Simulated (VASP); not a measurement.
Set up this calculation in VASP 6.6.1, as the native input.

```yaml
Task: single point
Functional: PBE
Potentials_or_basis: VASP PAW PBE potentials, release 64 (Ga_d, N)
Cutoff: 520 eV
k_mesh: 6 × 6 × 6
Occupations: gaussian, width 0.01 eV
Spin: no spin polarisation
Dipole_correction: no
Further_INCAR_settings: ALGO = Normal; EDIFF = 1e-06; NBANDS = 16
```

The structure of GaN lies in POSCAR:

```
GaN
1.0
    0.0000000000      2.2489525411      2.2264630157
    2.2489525411      0.0000000000      2.2264630157
    2.2489525411      2.2489525411      0.0000000000
Ga N
1 1
Direct
    0.0000000000      0.0000000000      0.0000000000
    0.2500000000      0.2500000000      0.2500000000
```

This cell differs from its parent crystal: uniaxial z strain -1.0%.

The input as run:

INCAR

```
ALGO = Normal
EDIFF = 1E-6
ENCUT = 520
GGA = PE
ISIF = 2
ISMEAR = 0
LASPH = T
LCHARG = F
LREAL = F
LWAVE = F
NBANDS = 16
NELM = 80
PREC = Accurate
SIGMA = 0.01
```

KPOINTS

```
k-points
0
Gamma
  6 6 6
```

Potentials or basis: VASP PAW PBE potentials, release 64 (Ga_d, N).

Launch:

```sh
$ cat potpaw_PBE.64/Ga_d/POTCAR potpaw_PBE.64/N/POTCAR > POTCAR
$ mpirun -np 1 vasp_std > vasp.out
```

It gave:

* Pressure: 8.3 GPa
* Band gap on the k mesh: 1.80 eV

Caveat: the cell differs from its parent crystal (uniaxial z strain -1.0%); the cell stands under pressure; the structure was generated, so it needn't be the stable form of GaN.

Wall time 18 s on 1 thread of Intel Xeon 8259CL, on a shared host, peak memory 0.14 GiB.
